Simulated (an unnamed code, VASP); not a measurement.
**MoS2 in VASP and in the unnamed code**

```
Mo S
1.0
     3.18531    0.00000    0.00000
    -1.59266    2.75856    0.00000
     0.00000    0.00000   14.73931
Mo S
2 4
Cartesian
  0.0000 1.8390 3.6848
  1.5927 0.9195 11.0545
  0.0000 1.8390 9.4922
  1.5927 0.9195 2.1226
  0.0000 1.8390 12.6168
  1.5927 0.9195 5.2471
```

Alike in both runs: functional PBE; k mesh 12 × 12 × 4; occupations gaussian, width 0.02 eV; no spin polarisation.

The unnamed code relaxed the structure, and its values are those at the end. VASP's run is a single point on that final structure, the one shown.

|  | VASP | unnamed code |
| --- | --- | --- |
| version | VASP 6.6.1 | unnamed code |
| potentials or method | VASP PAW PBE potentials, release 64 (Mo_sv, S) | scalar-relativistic, plane waves, PAW |
| plane-wave cutoff (eV) | 520 | 420 |
| valence electrons in the cell | 52 | 52 |

```csv
,VASP,unnamed code,unnamed code less VASP
gap on the k mesh at the Fermi level (eV),1.45,1.44,-0.013
least direct gap on the mesh (eV),1.67,1.66,-0.004
pressure (GPa),-0.1,0.0,+0.10
rms of the force components (eV/Å),0.003,0.002,-0.0013
```

The functional is the same, so the differences come from potentials, cutoffs and numerics.

Run times:

|  | VASP | unnamed code |
| --- | --- | --- |
| wall time | not given | 119 s |
| run on | 1 core | 2 threads |
| processor | Intel Xeon 6975P-C (Granite Rapids) | Intel Xeon Platinum 8259CL (Skylake/Cascade Lake) |
| launch command | `mpirun -np 1 vasp_std > vasp.out` | `dft run input.yaml --threads 2 --pin off --max-ram 5120MiB --backend cpu --events-out ev --progress --plain --runs-dir out` |

Each run was timed once on a host shared with other jobs, which can slow it. The unnamed code's time covers its whole relaxation, of 13 steps. The unnamed code was a development build.
